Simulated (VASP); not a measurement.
# Bi2Se3 in VASP: notebook

The runs below take Bi2Se3 through single point, with PBE+D3(BJ).

Program: VASP 6.6.1. These are calculated values, not measurements. Logs are shortened: lines on timing, memory, paths and dates and some standing lists are left out, and cuts for length are marked.

### 1 The cell of the first run

The cell holds a slab with vacuum, 10 atoms: a = 4.144 Å, b = 4.144 Å, c = 31.482 Å, α = 90.00°, β = 90.00°, γ = 120.00°.

### 2 Single point, PBE+D3(BJ)

INCAR

```
  PREC = Accurate
  ENCUT = 520
  EDIFF = 1E-6
  ISMEAR = 0
  SIGMA = 0.05
  LREAL = False
  LASPH = True
  NELM = 100
  ALGO = Normal
  ISIF = 2
  LWAVE = False
  LCHARG = True
  LDIPOL = True
  IDIPOL = 3
  DIPOL = 0.5 0.5 0.500
  GGA = PE
  IVDW = 12
  LELF = True
  LVHAR = True
  LVACPOTAV = True
  NBANDS = 59
```

KPOINTS

```
regular mesh
0
Gamma
  9 9 1
```

POSCAR

```
Bi2Se3
1.0
    4.1436098281      0.0000000000      0.0000000000
   -2.0718049140      3.5884713745      0.0000000000
    0.0000000000      0.0000000000     31.4820458992
Se Bi
6 4
Direct
    0.0000000000      0.0000000000      0.2382310230
    0.6666666667      0.3333333333      0.3492334484
    0.3333333333      0.6666666667      0.4602358738
    0.6666666667      0.3333333333      0.5397641262
    0.3333333333      0.6666666667      0.6507665516
    0.0000000000      0.0000000000      0.7617689770
    0.3333333333      0.6666666667      0.2881749062
    0.0000000000      0.0000000000      0.4102919906
    0.0000000000      0.0000000000      0.5897080094
    0.6666666667      0.3333333333      0.7118250938
```

Potentials or basis: VASP PAW PBE potentials, release 64 (Se, Bi_d).

Command:

```sh
> cat potpaw_PBE.64/Se/POTCAR potpaw_PBE.64/Bi_d/POTCAR > POTCAR
> mpirun -np 1 vasp_std > vasp.out
```

OUTCAR:

```text
PREC = Accurate
   ENCUT = 520
   EDIFF = 1E-6
   ISMEAR = 0
   LREAL = False
   LASPH = True
   NELM = 100
   ISIF = 2
   GGA = PE
   IVDW = 12
 IVDW          = 12

 ion  position               nearest neighbor table
   1  0.000  0.000  0.238-   7 2.86   7 2.86   7 2.86
   2  0.667  0.333  0.349-   8 3.07   7 3.07   7 3.07   8 3.07   8 3.07   7 3.07
   3  0.333  0.667  0.460-   8 2.86   8 2.86   8 2.86
   4  0.667  0.333  0.540-   9 2.86   9 2.86   9 2.86
   5  0.333  0.667  0.651-   9 3.07  10 3.07  10 3.07   9 3.07   9 3.07  10 3.07
   6  0.000  0.000  0.762-  10 2.86  10 2.86  10 2.86
   7  0.333  0.667  0.288-   1 2.86   1 2.86   1 2.86   2 3.07   2 3.07   2 3.07
   8  0.000  0.000  0.410-   3 2.86   3 2.86   3 2.86   2 3.07   2 3.07   2 3.07
   9  0.000  0.000  0.590-   4 2.86   4 2.86   4 2.86   5 3.07   5 3.07   5 3.07
  10  0.667  0.333  0.712-   6 2.86   6 2.86   6 2.86   5 3.07   5 3.07   5 3.07

  LATTYP: Found a hexagonal cell.
 ALAT       =     4.1436098281
 C/A-ratio  =     7.5977341510

  Lattice vectors:

 A1 = (   4.1436098281,   0.0000000000,   0.0000000000)
 A2 = (  -2.0718049140,   3.5884713745,   0.0000000000)
 A3 = (   0.0000000000,   0.0000000000,  31.4820458992)

Analysis of symmetry for initial positions (statically):
=====================================================================
 Subroutine PRICEL returns:
 Original cell was already a primitive cell.

 Routine SETGRP: Setting up the symmetry group for a
 hexagonal supercell.

 Subroutine GETGRP returns: Found 12 space group operations
 (whereof 12 operations were pure point group operations)
 out of a pool of 24 trial point group operations.

The static configuration has the point symmetry D_3d.

Analysis of symmetry for dynamics (positions and initial velocities):
=====================================================================
 Subroutine PRICEL returns:
 Original cell was already a primitive cell.

 Routine SETGRP: Setting up the symmetry group for a
 hexagonal supercell.

 Subroutine GETGRP returns: Found 12 space group operations
 (whereof 12 operations were pure point group operations)
 out of a pool of 24 trial point group operations.

The dynamic configuration has the point symmetry D_3d.

 Subroutine INISYM returns: Found 12 space group operations
 (whereof 12 operations are pure point group operations),
 and found     1 'primitive' translations

----------------------------------------------------------------------------------------

                                     Primitive cell

  volume of cell :     468.1136

  direct lattice vectors                    reciprocal lattice vectors
     4.143609828  0.000000000  0.000000000     0.241335464  0.139335095  0.000000000
    -2.071804914  3.588471375  0.000000000     0.000000000  0.278670190  0.000000000
     0.000000000  0.000000000 31.482045899     0.000000000  0.000000000  0.031764136

  length of vectors
     4.143609828  4.143609828 31.482045899     0.278670190  0.278670190  0.031764136

  position of ions in fractional coordinates (direct lattice)
     0.000000000  0.000000000  0.238231023
     0.666666667  0.333333333  0.349233448
     0.333333333  0.666666667  0.460235874
     0.666666667  0.333333333  0.539764126
     0.333333333  0.666666667  0.650766552
     0.000000000  0.000000000  0.761768977
     0.333333333  0.666666667  0.288174906
     0.000000000  0.000000000  0.410291991
     0.000000000  0.000000000  0.589708009
     0.666666667  0.333333333  0.711825094

  ion indices of the primitive-cell ions
   primitive index   ion index
                 1           1
                 2           2
                 3           3
                 4           4
                 5           5
                 6           6
                 7           7
                 8           8
                 9           9
                10          10

----------------------------------------------------------------------------------------

 KPOINTS: regular mesh

Automatic generation of k-mesh.
 Grid dimensions read from file:
 generate k-points for:    9    9    1

 Generating k-lattice:

  Cartesian coordinates                     Fractional coordinates (reciprocal lattice)
     0.026815052  0.015481677  0.000000000     0.111111111  0.000000000  0.000000000
     0.000000000  0.030963354  0.000000000     0.000000000  0.111111111  0.000000000
     0.000000000  0.000000000  0.031764136     0.000000000  0.000000000  1.000000000

  Length of vectors
     0.030963354  0.030963354  0.031764136

  Shift w.r.t. Gamma in fractional coordinates (k-lattice)
     0.000000000  0.000000000  0.000000000

 Subroutine IBZKPT returns following result:
 ===========================================

 Found     12 irreducible k-points:

 Following reciprocal coordinates:
            Coordinates               Weight
  0.000000  0.000000  0.000000      1.000000
  0.111111  0.000000  0.000000      6.000000
  0.222222  0.000000  0.000000      6.000000
  0.333333  0.000000  0.000000      6.000000
  0.444444  0.000000  0.000000      6.000000
  0.111111  0.111111  0.000000      6.000000
  0.222222  0.111111  0.000000     12.000000
  0.333333  0.111111  0.000000     12.000000
  0.444444  0.111111  0.000000      6.000000
  0.222222  0.222222  0.000000      6.000000
  0.333333  0.222222  0.000000     12.000000
  0.333333  0.333333  0.000000      2.000000
   k-points           NKPTS =     12   k-points in BZ     NKDIM =     12   number of bands    NBANDS=     59
   number of dos      NEDOS =    301   number of ions     NIONS =     10
   total plane-waves  NPLWV = 245760
   dimension x,y,z NGX =    32 NGY =   32 NGZ =  240
   dimension x,y,z NGXF=    64 NGYF=   64 NGZF=  480
   ions per type =               6   4
   NGX,Y,Z   is equivalent  to a cutoff of  12.84, 12.84, 12.67 a.u.
   NGXF,Y,Z  is equivalent  to a cutoff of  25.68, 25.68, 25.35 a.u.
 SYSTEM =  unknown system
   PREC   = accura    normal or accurate (medium, high low for compatibility)
   ISTART =      0    job   : 0-new  1-cont  2-samecut
   ICHARG =      2    charge: 1-file 2-atom 10-const
   ISPIN  =      1    spin polarized calculation?
   LNONCOLLINEAR =      F non collinear calculations
   LSORBIT =      F    spin-orbit coupling
   LASPH  =      T    aspherical Exc in radial PAW
   ENCUT  =  520.0 eV  38.22 Ry    6.18 a.u.   7.70  7.70 58.54*2*pi/ulx,y,z
   NELM   =    100;   NELMIN=  2; NELMDL= -5     # of ELM steps
   EDIFF  = 0.1E-05   stopping-criterion for ELM
   LREAL  =      F    real-space projection
   EDIFFG = 0.1E-04   stopping-criterion for IOM
   NSW    =      0    number of steps for IOM
   IBRION =     -1    ionic relax: 0-MD 1-quasi-New 2-CG
   NFREE  =      0    steps in history (QN), initial steepest desc. (CG)
   ISIF   =      2    stress and relaxation
   ISYM   =      2    0-nonsym 1-usesym 2-fastsym
   POTIM  = 0.5000    time-step for ionic-motion
   TEBEG  =    0.0;   TEEND  =   0.0 temperature during run
   PSTRESS=    0.0 pullay stress
   NELECT =      96.0000    total number of electrons
   NUPDOWN=      -1.0000    fix difference up-down
   EMIN   =  10.00;   EMAX   =-10.00  energy-range for DOS
   EFERMI =   0.00;   METHOD = LEGACY
   ISMEAR =     0;   SIGMA  =   0.05  broadening in eV -4-tet -1-fermi 0-gaus
   EFERMI_NEDOS =   21; number of points for ismear=-14 and -15
   IALGO  =     38    algorithm
   IMIX   =      4    mixing-type and parameters
     AMIX     =   0.40;   BMIX     =  1.00
     AMIX_MAG =   1.60;   BMIX_MAG =  1.00
  volume/ion in A,a.u.               =      46.81       315.90
  Fermi-wavevector in a.u.,A,eV,Ry     =   0.965417  1.824373 12.681030  0.932029
  Thomas-Fermi vector in A             =   2.095132
   LORBIT       =      0    0 simple, 1 ext, 2 COOP (PROOUT), +10 PAW based schemes
   GGA     = PE    functional components
   LHFCALC =     F    Hartree Fock is set to
   AEXX    =    0.0000 exact exchange contribution
   IVDW    =    12    specifies the selected vdW correction
   LEPSILON=     F    determine dielectric tensor
   LRPA    =     F    only Hartree local field effects (RPA)
 non-spin polarized calculation
 Gauss-broadening in eV      SIGMA  =   0.05
  energy-cutoff  :      520.00
  volume of cell :      468.11
 maximum number of plane-waves:     12675
 NGX is ok and might be reduce to    32

 number of electron      96.0000006 magnetization

 dipolmoment           0.000000      0.000000     -0.000000 electrons x Angstroem

 Free energy of the ion-electron system (eV)
  ---------------------------------------------------
  ext. energy  EPLUGINS =         0.00000000
  ---------------------------------------------------
  free energy    TOTEN  =       -40.35213709 eV

  energy without entropy =      -40.35213709  energy(sigma->0) =      -40.35213709

 E-fermi :   0.8792     XC(G=0):  -6.1124

 val. band max:        0.6364694883   @ k =   0.0000   0.0000   0.0000
 cond. band min:       1.1426245652   @ k =   0.0000   0.0000   0.0000
 fundamental gap:      0.5061550770
 Fermi energy:         0.8792497478

 k-point     1 :       0.0000    0.0000    0.0000
  band No.  band energies     occupation
      1     -22.2526      2.00000
      2     -22.2526      2.00000
      3     -22.2526      2.00000
      4     -22.2526      2.00000
      5     -22.2490      2.00000
      6     -22.2490      2.00000
[... 51 lines left out ...]
     58       3.3724      0.00000
     59       3.5498      0.00000

 k-point     2 :       0.1111    0.0000    0.0000
  band No.  band energies     occupation
      1     -22.2542      2.00000
      2     -22.2542      2.00000
      3     -22.2502      2.00000
      4     -22.2502      2.00000
      5     -22.2497      2.00000
      6     -22.2497      2.00000
[... 51 lines left out ...]
     58       3.7304      0.00000
     59       3.7479      0.00000

 k-point     3 :       0.2222    0.0000    0.0000
  band No.  band energies     occupation
      1     -22.2592      2.00000
      2     -22.2591      2.00000
      3     -22.2543      2.00000
      4     -22.2543      2.00000
      5     -22.2430      2.00000
      6     -22.2430      2.00000
[... 494 lines left out ...]
      5     -22.2469      2.00000
      6     -22.2468      2.00000
[... 51 lines left out ...]
     58       5.0189      0.00000
     59       5.2192      0.00000

 k-point    12 :       0.3333    0.3333    0.0000
  band No.  band energies     occupation
      1     -22.2575      2.00000
      2     -22.2575      2.00000
      3     -22.2524      2.00000
      4     -22.2524      2.00000
      5     -22.2523      2.00000
      6     -22.2523      2.00000
[... 51 lines left out ...]
     58       5.2393      0.00000
     59       5.2485      0.00000

------------------------ aborting loop because EDIFF is reached ----------------------------------------

 Edisp (eV)   -3.59622

 E8    (eV) :    -1.6587

  FORCE on cell =-STRESS in cart. coord.  units (eV):
  Direction    XX          YY          ZZ          XY          YZ          ZX
  --------------------------------------------------------------------------------------
  -------------------------------------------------------------------------------------
  Total      -0.28965    -0.28965     0.13292    -0.00000    -0.00000     0.00000
  in kB      -0.99135    -0.99135     0.45494    -0.00000    -0.00000     0.00000
  external pressure =       -0.51 kB  Pullay stress =        0.00 kB

 VOLUME and BASIS-vectors are now :
 -----------------------------------------------------------------------------
  energy-cutoff  :      520.00
  volume of cell :      468.11
      direct lattice vectors                 reciprocal lattice vectors
     4.143609828  0.000000000  0.000000000     0.241335464  0.139335095  0.000000000
    -2.071804914  3.588471375  0.000000000     0.000000000  0.278670190  0.000000000
     0.000000000  0.000000000 31.482045899     0.000000000  0.000000000  0.031764136

 POSITION                                       TOTAL-FORCE (eV/Angst)
 -----------------------------------------------------------------------------------
      0.00000      0.00000      7.50000        -0.000000     -0.000000      0.007904
      2.07180      1.19616     10.99458        -0.000000      0.000000      0.021991
     -0.00000      2.39231     14.48917        -0.000000      0.000000      0.023709
      2.07180      1.19616     16.99288         0.000000     -0.000000     -0.023709
     -0.00000      2.39231     20.48746         0.000000      0.000000     -0.021991
      0.00000      0.00000     23.98205        -0.000000      0.000000     -0.007904
     -0.00000      2.39231      9.07234         0.000000     -0.000000     -0.041073
      0.00000      0.00000     12.91683        -0.000000     -0.000000     -0.012468
      0.00000      0.00000     18.56521        -0.000000      0.000000      0.012468
      2.07180      1.19616     22.40971         0.000000      0.000000      0.041073
 -----------------------------------------------------------------------------------
    total drift:                               -0.000000      0.000000     -0.000000

  FREE ENERGIE OF THE ION-ELECTRON SYSTEM (eV)
  ---------------------------------------------------
  free  energy   TOTEN  =       -43.9483549823 eV

  energy  without entropy=      -43.9483549823  energy(sigma->0) =      -43.94835498

 vacuum level on the upper side and lower side of the slab         6.275         6.275
```

Run time: 26 min. Hardware: 1 thread of Intel Xeon 8259CL, shared host; peak memory 0.64 GiB.

Results:

```
Free energy                : -43.9484 eV
Largest force              : 0.041 eV/Å
Band gap on the k mesh     : 0.51 eV
Dispersion energy per atom : -0.360 eV
```

Forces on the atoms (eV/Å):
```
Se   0.000  0.000  0.008
Se   0.000  0.000  0.022
Se   0.000  0.000  0.024
Se   0.000  0.000 -0.024
Se   0.000  0.000 -0.022
Se   0.000  0.000 -0.008
Bi   0.000  0.000 -0.041
Bi   0.000  0.000 -0.012
Bi   0.000  0.000  0.012
Bi   0.000  0.000  0.041
```

Caveat: spin-orbit coupling is left out, which moves the levels of the heavy elements.

[end of part 1 of 2]
